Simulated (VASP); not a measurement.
A run of VASP 6.6.1 is set up as follows.

File INCAR:

```
SYSTEM = BP
ALGO = Normal ; DIPOL = 0.5 0.5 0.500
EDIFF = 1E-6 ; ENCUT = 420
GGA = PE ; GGA_COMPAT = .False.
IDIPOL = 3 ; ISIF = 2
ISMEAR = 0 ; LASPH = .True.
LCHARG = .False. ; LDIPOL = .True.
LREAL = .False. ; LWAVE = .False.
NBANDS = 11 ; NELM = 120
NELMDL = -8 ; PREC = Accurate
SIGMA = 0.02
```

File KPOINTS:

```
k-points
0
Gamma
  12 12 1
  0 0 0
```

Contents of POSCAR:

```
BP
1.0
    3.4070000000      0.0000000000      0.0000000000
   -1.7035000000      2.9505485507      0.0000000000
    0.0000000000      0.0000000000     28.0000000000
B P
1 1
Direct
    0.3333333333      0.6666666667      0.5101964286
    0.6666666667      0.3333333333      0.4898035714
```

Potentials or basis: VASP PAW PBE potentials, release 64 (B, P).

Command:

```sh
$ cat potpaw_PBE.64/B/POTCAR potpaw_PBE.64/P/POTCAR > POTCAR
$ mpirun -np 1 vasp_std > vasp.out
```

Q: Predict the largest force.

A: 2.468 eV/Å.

Q: Predict the band gap on the k mesh.

A: 1.28 eV.

Forces on the atoms (eV/Å):
```
B    0.000  0.000 -2.468
P    0.000  0.000  2.468
```

Run time: the PBE single point behind this (2 atoms in its input) took 1.9 min of wall time on one MPI rank of Intel Xeon 8481C. The host was shared with other jobs, which can slow a run.
